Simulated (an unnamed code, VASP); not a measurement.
## Sr in VASP and in the unnamed code

```
Sr
1.0
     4.20225    0.00000    0.00000
    -2.10113    3.63926    0.00000
     0.00000    0.00000    6.69750
Sr
2
Cartesian
  0.0000 2.4262 1.6744
  2.1011 1.2131 5.0231
```

Change from the starting cell: strain -0.025 along x and y, -0.050 along z, atoms carried along.

Alike in both runs: task single point; functional r2SCAN; k mesh 12 × 12 × 8; occupations gaussian, width 0.15 eV; no spin polarisation.

```csv
,VASP,unnamed code
version,VASP 6.6.1,unnamed code
potentials or method,"VASP PAW PBE potentials, release 64 (Sr_sv)","scalar-relativistic, plane waves, PAW"
plane-wave cutoff (eV),520,500
valence electrons in the cell,20,20
```

```tsv
	VASP	unnamed code	unnamed code less VASP
gap on the k mesh at the Fermi level (eV)	none	none	-
pressure (GPa)	1.6	1.5	-0.02
traceless stress, the component that is largest in VASP (GPa)	0.61	0.61	-0.001
```

VASP's potentials were made for PBE, not for r2SCAN. A gap of «none» marks a metal or a gap that the smearing closes.

Run times:

|  | VASP | unnamed code |
| --- | --- | --- |
| wall time | not given | 22 s |
| run on | 1 core | 1 thread |
| processor | AMD EPYC 7R13 (Zen 3) | Arm Neoverse V1 |
| launch command | `mpirun -np 1 vasp_std > vasp.out` | `dft run input.yaml --threads 1 --pin off --max-ram 2560MiB --backend cpu --events-out ev --progress --plain --runs-dir out` |

Each time is that of a single run on a host shared with other jobs, which can slow it. A run may also have computed things that aren't shown. The unnamed code was a development build.
